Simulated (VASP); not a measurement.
# HfTe2MoS2 (an interface model) in VASP: single point with PBEsol+D4

Aim: the single point of HfTe2MoS2 (an interface model) with PBEsol+D4.

Everything below comes from runs of VASP 6.6.1. Logs are shortened: lines on timing, memory, paths and dates and some standing lists are left out, and cuts for length are marked.

## 1. The cell of the first run

The cell holds layers of an interface, 6 atoms: a = 3.523 Å, b = 3.523 Å, c = 24.700 Å, α = 90.00°, β = 90.00°, γ = 120.00°.

## 2. Single point, PBEsol+D4

Contents of INCAR:

```
SYSTEM = HfTe2MoS2
PREC = Accurate
ENCUT = 400
EDIFF = 1E-6
ISMEAR = 0
SIGMA = 0.04
LREAL = .False.
LASPH = .True.
NELM = 120
ALGO = Normal
ISIF = 2
LWAVE = .False.
LCHARG = .False.
LDIPOL = .True.
IDIPOL = 3
DIPOL = 0.5 0.5 0.507
GGA = PS
IVDW = 13
NBANDS = 33
GGA_COMPAT = .False.
NELMDL = -8
```

Contents of KPOINTS:

```
Automatic mesh
0
Gamma
  12 12 1
  0 0 0
```

Contents of POSCAR:

```
HfTe2MoS2
1.0
    3.5231397407      0.0000000000      0.0000000000
   -1.7615698703      3.0511285165      0.0000000000
    0.0000000000      0.0000000000     24.7000000000
Te Mo S Hf
2 1 2 1
Direct
    0.6666666667      0.3333333333      0.3091510578
    0.6666666667      0.3333333333      0.4538360140
    0.3333333333      0.6666666667      0.3814572202
    0.3333333333      0.6666666667      0.5734691731
    0.6666666667      0.3333333333      0.6933568011
    0.0000000000      0.0000000000      0.6336690049
```

Potentials or basis: VASP PAW PBE potentials, release 64 (Te, Mo_sv, S, Hf_pv).

Command:

```bash
$ cat potpaw_PBE.64/Te/POTCAR potpaw_PBE.64/Mo_sv/POTCAR potpaw_PBE.64/S/POTCAR potpaw_PBE.64/Hf_pv/POTCAR > POTCAR
$ mpirun -np 1 vasp_std > vasp.out
```

OUTCAR:

```text
SYSTEM = HfTe2MoS2
   PREC = Accurate
   ENCUT = 400
   EDIFF = 1E-6
   ISMEAR = 0
   LREAL = .False.
   LASPH = .True.
   NELM = 120
   ISIF = 2
   GGA = PS
   IVDW = 13
   NELMDL = -8

 ion  position               nearest neighbor table
   1  0.667  0.333  0.309-   3 2.71   3 2.71   3 2.71   2 3.57
   2  0.667  0.333  0.454-   3 2.71   3 2.71   3 2.71   1 3.57
   3  0.333  0.667  0.381-   1 2.71   1 2.71   1 2.71   2 2.71   2 2.71   2 2.71
   4  0.333  0.667  0.573-   6 2.52   6 2.52   6 2.52
   5  0.667  0.333  0.693-   6 2.51   6 2.51   6 2.51
   6  0.000  0.000  0.634-   5 2.51   5 2.51   5 2.51   4 2.52   4 2.52   4 2.52

  LATTYP: Found a hexagonal cell.
 ALAT       =     3.5231397407
 C/A-ratio  =     7.0107920258

  Lattice vectors:

 A1 = (   3.5231397407,   0.0000000000,   0.0000000000)
 A2 = (  -1.7615698703,   3.0511285165,   0.0000000000)
 A3 = (   0.0000000000,   0.0000000000,  24.7000000000)

Analysis of symmetry for initial positions (statically):
=====================================================================
 Subroutine PRICEL returns:
 Original cell was already a primitive cell.

 Routine SETGRP: Setting up the symmetry group for a
 hexagonal supercell.

 Subroutine GETGRP returns: Found  6 space group operations
 (whereof  6 operations were pure point group operations)
 out of a pool of 24 trial point group operations.

The static configuration has the point symmetry C_3v.

Analysis of symmetry for dynamics (positions and initial velocities):
=====================================================================
 Subroutine PRICEL returns:
 Original cell was already a primitive cell.

 Routine SETGRP: Setting up the symmetry group for a
 hexagonal supercell.

 Subroutine GETGRP returns: Found  6 space group operations
 (whereof  6 operations were pure point group operations)
 out of a pool of 24 trial point group operations.

The dynamic configuration has the point symmetry C_3v.

 Subroutine INISYM returns: Found  6 space group operations
 (whereof  6 operations are pure point group operations),
 and found     1 'primitive' translations

----------------------------------------------------------------------------------------

                                     Primitive cell

  volume of cell :     265.5139

  direct lattice vectors                    reciprocal lattice vectors
     3.523139741  0.000000000  0.000000000     0.283837734  0.163873792  0.000000000
    -1.761569870  3.051128516  0.000000000     0.000000000  0.327747584  0.000000000
     0.000000000  0.000000000 24.700000000     0.000000000  0.000000000  0.040485830

  length of vectors
     3.523139741  3.523139741 24.700000000     0.327747584  0.327747584  0.040485830

  position of ions in fractional coordinates (direct lattice)
     0.666666667  0.333333333  0.309151058
     0.666666667  0.333333333  0.453836014
     0.333333333  0.666666667  0.381457220
     0.333333333  0.666666667  0.573469173
     0.666666667  0.333333333  0.693356801
     0.000000000  0.000000000  0.633669005

  ion indices of the primitive-cell ions
   primitive index   ion index
                 1           1
                 2           2
                 3           3
                 4           4
                 5           5
                 6           6

----------------------------------------------------------------------------------------

 KPOINTS: Automatic mesh

Automatic generation of k-mesh.
 Grid dimensions read from file:
 generate k-points for:   12   12    1

 Generating k-lattice:

  Cartesian coordinates                     Fractional coordinates (reciprocal lattice)
     0.023653144  0.013656149  0.000000000     0.083333333  0.000000000  0.000000000
     0.000000000  0.027312299  0.000000000     0.000000000  0.083333333  0.000000000
     0.000000000  0.000000000  0.040485830     0.000000000  0.000000000  1.000000000

  Length of vectors
     0.027312299  0.027312299  0.040485830

  Shift w.r.t. Gamma in fractional coordinates (k-lattice)
     0.000000000  0.000000000  0.000000000

 Subroutine IBZKPT returns following result:
 ===========================================

 Found     19 irreducible k-points:

 Following reciprocal coordinates:
            Coordinates               Weight
  0.000000  0.000000  0.000000      1.000000
  0.083333 -0.000000  0.000000      6.000000
  0.166667  0.000000  0.000000      6.000000
  0.250000  0.000000  0.000000      6.000000
  0.333333  0.000000  0.000000      6.000000
  0.416667  0.000000  0.000000      6.000000
[... 11 lines left out ...]
  0.333333  0.250000  0.000000     12.000000
  0.333333  0.333333  0.000000      2.000000
   k-points           NKPTS =     19   k-points in BZ     NKDIM =     19   number of bands    NBANDS=     33
   number of dos      NEDOS =    301   number of ions     NIONS =      6
   total plane-waves  NPLWV =  93312
   dimension x,y,z NGX =    24 NGY =   24 NGZ =  162
   dimension x,y,z NGXF=    48 NGYF=   48 NGZF=  324
   ions per type =               2   1   2   1
   NGX,Y,Z   is equivalent  to a cutoff of  11.32, 11.32, 10.90 a.u.
   NGXF,Y,Z  is equivalent  to a cutoff of  22.65, 22.65, 21.81 a.u.
 SYSTEM =  HfTe2MoS2
   PREC   = accura    normal or accurate (medium, high low for compatibility)
   ISTART =      0    job   : 0-new  1-cont  2-samecut
   ICHARG =      2    charge: 1-file 2-atom 10-const
   ISPIN  =      1    spin polarized calculation?
   LNONCOLLINEAR =      F non collinear calculations
   LSORBIT =      F    spin-orbit coupling
   LASPH  =      T    aspherical Exc in radial PAW
   ENCUT  =  400.0 eV  29.40 Ry    5.42 a.u.   5.75  5.75 40.28*2*pi/ulx,y,z
   NELM   =    120;   NELMIN=  2; NELMDL= -8     # of ELM steps
   EDIFF  = 0.1E-05   stopping-criterion for ELM
   LREAL  =      F    real-space projection
   EDIFFG = 0.1E-04   stopping-criterion for IOM
   NSW    =      0    number of steps for IOM
   IBRION =     -1    ionic relax: 0-MD 1-quasi-New 2-CG
   NFREE  =      0    steps in history (QN), initial steepest desc. (CG)
   ISIF   =      2    stress and relaxation
   ISYM   =      2    0-nonsym 1-usesym 2-fastsym
   POTIM  = 0.5000    time-step for ionic-motion
   TEBEG  =    0.0;   TEEND  =   0.0 temperature during run
   PSTRESS=    0.0 pullay stress
   NELECT =      48.0000    total number of electrons
   NUPDOWN=      -1.0000    fix difference up-down
   EMIN   =  10.00;   EMAX   =-10.00  energy-range for DOS
   EFERMI =   0.00;   METHOD = LEGACY
   ISMEAR =     0;   SIGMA  =   0.04  broadening in eV -4-tet -1-fermi 0-gaus
   EFERMI_NEDOS =   21; number of points for ismear=-14 and -15
   IALGO  =     38    algorithm
   IMIX   =      4    mixing-type and parameters
     AMIX     =   0.40;   BMIX     =  1.00
     AMIX_MAG =   1.60;   BMIX_MAG =  1.00
  volume/ion in A,a.u.               =      44.25       298.63
  Fermi-wavevector in a.u.,A,eV,Ry     =   0.925677  1.749276 11.658531  0.856878
  Thomas-Fermi vector in A             =   2.051557
   LORBIT       =      0    0 simple, 1 ext, 2 COOP (PROOUT), +10 PAW based schemes
   GGA     = PS    functional components
   LHFCALC =     F    Hartree Fock is set to
   AEXX    =    0.0000 exact exchange contribution
   IVDW    =    13    specifies the selected vdW correction
   LEPSILON=     F    determine dielectric tensor
   LRPA    =     F    only Hartree local field effects (RPA)
 non-spin polarized calculation
 Gauss-broadening in eV      SIGMA  =   0.04
  energy-cutoff  :      400.00
  volume of cell :      265.51
 maximum number of plane-waves:      4840
 NGX is ok and might be reduce to    24
   NGX = 11   NGY = 11   NGZ = 81

 dipolmoment           0.000000      0.000000     -0.005666 electrons x Angstroem

 number of electron      47.9999994 magnetization

 dipolmoment           0.000000      0.000000      0.020044 electrons x Angstroem

 Free energy of the ion-electron system (eV)
  ---------------------------------------------------
  ext. energy  EPLUGINS =         0.00000000
  ---------------------------------------------------
  free energy    TOTEN  =       -43.66418065 eV

  energy without entropy =      -43.66339819  energy(sigma->0) =      -43.66378942

 E-fermi :   0.8150     XC(G=0):  -5.7824

 val. band max:        0.6860944108   @ k =   0.3333   0.2500   0.0000
 cond. band min:       0.8165022202   @ k =   0.3333   0.3333   0.0000
 fundamental gap:      0.1304078094
 Fermi energy:         0.8149759677

 k-point     1 :       0.0000    0.0000    0.0000
  band No.  band energies     occupation
      1     -59.7086      2.00000
      2     -33.9029      2.00000
      3     -33.7866      2.00000
      4     -33.7866      2.00000
      5     -30.5344      2.00000
      6     -30.4008      2.00000
[... 25 lines left out ...]
     32       5.2920      0.00000
     33       5.6127      0.00000

 k-point     2 :       0.0833   -0.0000    0.0000
  band No.  band energies     occupation
      1     -59.7080      2.00000
      2     -33.9009      2.00000
      3     -33.7956      2.00000
      4     -33.7887      2.00000
      5     -30.5307      2.00000
      6     -30.4193      2.00000
[... 25 lines left out ...]
     32       5.1735      0.00000
     33       5.4476      0.00000
[... 574 lines left out ...]
     32       5.5817      0.00000
     33       5.8676      0.00000

 k-point    19 :       0.3333    0.3333    0.0000
  band No.  band energies     occupation
      1     -59.6976      2.00000
      2     -33.8864      2.00000
      3     -33.8695      2.00000
      4     -33.8685      2.00000
      5     -30.5870      2.00000
      6     -30.5865      2.00000
[... 25 lines left out ...]
     32       5.8489      0.00000
     33       5.8968      0.00000

------------------------ aborting loop because EDIFF is reached ----------------------------------------

 vacuum level on the upper side and lower side of the slab       (xc-potential included)        -0.167        -0.501

  DFT-D4 for vdW energy calculation

  Edisp (eV):   -1.22008

  FORCE on cell =-STRESS in cart. coord.  units (eV):
  Direction    XX          YY          ZZ          XY          YZ          ZX
  --------------------------------------------------------------------------------------
  -------------------------------------------------------------------------------------
  Total      -0.59272    -0.59272    -0.14285    -0.00000     0.00000     0.00000
  in kB      -3.57661    -3.57661    -0.86201    -0.00000     0.00000     0.00000
  external pressure =       -2.67 kB  Pullay stress =        0.00 kB

 VOLUME and BASIS-vectors are now :
 -----------------------------------------------------------------------------
  energy-cutoff  :      400.00
  volume of cell :      265.51
      direct lattice vectors                 reciprocal lattice vectors
     3.523139741  0.000000000  0.000000000     0.283837734  0.163873792  0.000000000
    -1.761569870  3.051128516  0.000000000     0.000000000  0.327747584  0.000000000
     0.000000000  0.000000000 24.700000000     0.000000000  0.000000000  0.040485830

 POSITION                                       TOTAL-FORCE (eV/Angst)
 -----------------------------------------------------------------------------------
      1.76157      1.01704      7.63603        -0.000000     -0.000000     -0.029898
      1.76157      1.01704     11.20975        -0.000000     -0.000000      0.022720
     -0.00000      2.03409      9.42199        -0.000000     -0.000000      0.000037
     -0.00000      2.03409     14.16469        -0.000000      0.000000      0.055211
      1.76157      1.01704     17.12591         0.000000     -0.000000     -0.048970
      0.00000      0.00000     15.65162        -0.000000     -0.000000      0.000901
 -----------------------------------------------------------------------------------
    total drift:                                0.000000     -0.000000      0.001087

  FREE ENERGIE OF THE ION-ELECTRON SYSTEM (eV)
  ---------------------------------------------------
  free  energy   TOTEN  =       -44.8842655213 eV

  energy  without entropy=      -44.8834830589  energy(sigma->0) =      -44.88387429

 vacuum level on the upper side and lower side of the slab         5.864         5.529
```

Run time: 5.3 min. Hardware: 1 thread of Intel Xeon 8481C, shared host; peak memory 0.37 GiB.

What came out:

* Free energy: -44.8843 eV
* Largest force: 0.055 eV/Å
* Band gap on the k mesh: 0.01 eV (least direct gap 0.28 eV)
* Dispersion energy per atom: -0.203 eV

Forces in eV/Å, atoms in the order of the input:
```
Te   0.000  0.000 -0.030
Te   0.000  0.000  0.023
Mo   0.000  0.000  0.000
S    0.000  0.000  0.055
S    0.000  0.000 -0.049
Hf   0.000  0.000  0.001
```

Levels at points of the mesh, in eV from the valence-band top:
```
           k point  band 22  band 23  band 24  band 25  band 26  band 27
(0.00, 0.00, 0.00)    -0.84    -0.84    -0.19     1.15     1.15     1.78
(0.50, 0.00, 0.00)    -1.53    -0.74    -0.27     0.01     1.47     1.82
```

Caveat: the smearing spreads over this small gap; the PAW data sets were made with another functional, which shifts forces and pressure a little; spin-orbit coupling is left out, which moves the levels of the heavy elements.

The gap in the log of VASP goes by the Fermi energy; the results here count the filled bands.